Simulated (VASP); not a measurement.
A run of VASP 6.6.1 is set up as follows.

The input POSCAR:

```
Al3Pd
1.0
    3.8663382084      0.0000000000      0.0000000000
    0.0000000000      3.8663382084      0.0000000000
    0.0000000000      0.0000000000      3.8663382084
Pd Al
1 3
Direct
    0.0000000000      0.0000000000      0.0000000000
    0.5000000000      0.5000000000      0.0000000000
    0.5000000000      0.0000000000      0.5000000000
    0.0000000000      0.5000000000      0.5000000000
```

File INCAR.step1:

```
PREC = Accurate
ENCUT = 550
ISMEAR = -1
SIGMA = 0.05
LREAL = F
LASPH = T
NELM = 120
NBANDS = 18
GGA = PE
ALGO = Normal
EDIFF = 1E-5
LWAVE = T
LCHARG = F
GGA_COMPAT = F
```

File INCAR.step2:

```
PREC = Accurate
ENCUT = 550
EDIFF = 1E-6
ISMEAR = -1
SIGMA = 0.05
LREAL = F
LASPH = T
NELM = 120
ALGO = Normal
ISIF = 2
LWAVE = F
LCHARG = T
METAGGA = R2SCAN
LMIXTAU = T
LELF = T
LVHAR = T
NBANDS = 18
ISTART = 1
GGA_COMPAT = F
```

The input KPOINTS:

```
Automatic mesh
0
Gamma
  7 7 7
```

Potentials or basis: VASP PAW PBE potentials, release 64 (Pd, Al).

Command:

```bash
$ cat potpaw_PBE.64/Pd/POTCAR potpaw_PBE.64/Al/POTCAR > POTCAR
$ cp INCAR.step1 INCAR
$ mpirun -np 1 vasp_std > vasp.out
$ cp INCAR.step2 INCAR
$ mpirun -np 1 vasp_std > vasp.out
```

(1) Estimate the pressure.

(2) What does it give for the band gap on the k mesh?

Answers

(1) 6.0 GPa.

(2) zero (an odd number of electrons rules out a gap without spin polarisation).

Caveat: the cell stands under pressure; the PAW data sets were made with another functional, which shifts forces and pressure a little.

Time and hardware: the r2SCAN single point behind this (4 atoms in its input) took 92 s on one MPI rank of Intel Xeon 8481C. The host was shared, so the time is rough.
